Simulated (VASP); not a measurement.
Runs of VASP 6.6.1 on Y. The structure is that of space group Im-3m (No. 229), or close to it. The cells are those of the table. This isn't the form of Y at room conditions, which is hcp.

```csv
cell,k mesh,smearing,gap on the mesh (eV),pressure (GPa)
"a = 3.144 Å, angles 109.5°, 1 atom",14 × 14 × 14,fermi-dirac 0.05 eV,none,13.4
"a = 2.857 Å, angles 109.5°, 1 atom",14 × 14 × 14,fermi-dirac 0.05 eV,none,47.4
"a = 3.270 Å, angles 109.5°, 1 atom",14 × 14 × 14,fermi-dirac 0.05 eV,none,(a)
"a = 3.144 Å, angles 109.5°, 1 atom","14 × 14 × 14, shifted",fermi-dirac 0.01 eV,none,13.1
```

Alike in all rows: task single point; level LDA; potentials or basis VASP PAW LDA potentials, release 64 (Y_sv); no spin polarisation; cutoff (eV) 500.

Problem. Estimate the missing entries.

Solution. (a) 5.2.

Caveats: the cell stands under pressure.

A k mesh can miss the band edges, and the runs leave out spin-orbit coupling on Y.

A gap of «none» marks levels without a gap at the run's occupations.

Cost: 4 timed runs behind this (LDA single point) took 34 to 36 s of wall time each, on one MPI rank of Intel Xeon 8259CL. Launch command: `mpirun -np 1 vasp_std > vasp.out`. The hosts were shared with other jobs.
